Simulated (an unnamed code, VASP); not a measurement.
## SrO in VASP and in the unnamed code

```
Sr O
1.0
     0.00000    2.58066    2.58066
     2.58066    0.00000    2.58066
     2.58066    2.58066    0.00000
Sr O
1 1
Direct
  0.00000 0.00000 0.00000
  0.50000 0.50000 0.50000
```

Alike in both runs: task relaxation of cell and atoms; functional PBE; dispersion D3(BJ); k mesh 8 × 8 × 8; occupations gaussian, width 0.02 eV; no spin polarisation.

```csv
,VASP,unnamed code
version,VASP 6.6.1,unnamed code
potentials or method,"VASP PAW PBE potentials, release 64 (Sr_sv, O)","scalar-relativistic, plane waves, PAW"
plane-wave cutoff (eV),600,420
valence electrons in the cell,16,16
```

The unnamed code gave:

| Quantity | Value |
| --- | --- |
| gap on the k mesh at the Fermi level, each at its own relaxed structure (eV) | 3.32 |
| relaxed volume (Å³/atom) | 17.07 |
| relaxed length of the cell vector where the two differ most in proportion (Å) | 3.641 |

Problem. What did VASP give for the same quantities?

Solution. gap on the k mesh at the Fermi level, each at its own relaxed structure (eV): 3.27; relaxed volume (Å³/atom): 17.16; relaxed length of the cell vector where the two differ most in proportion (Å): 3.647.

How long it took:

|  | VASP | unnamed code |
| --- | --- | --- |
| wall time | not given | 11 s |
| run on | 1 core | 2 threads |
| processor | Intel Xeon 8481C | AMD EPYC (Zen 3) |
| launch command | `mpirun -np 1 vasp_std > vasp.out` | `dft run input.yaml --threads 2 --pin off --max-ram 5120MiB --backend cpu --events-out ev --progress --plain --runs-dir out` |

Each time is that of a single run on a host shared with other jobs, which can slow it. The unnamed code's time covers its whole relaxation, of 6 steps. The unnamed code was a development build. These times show the scale of the cost.
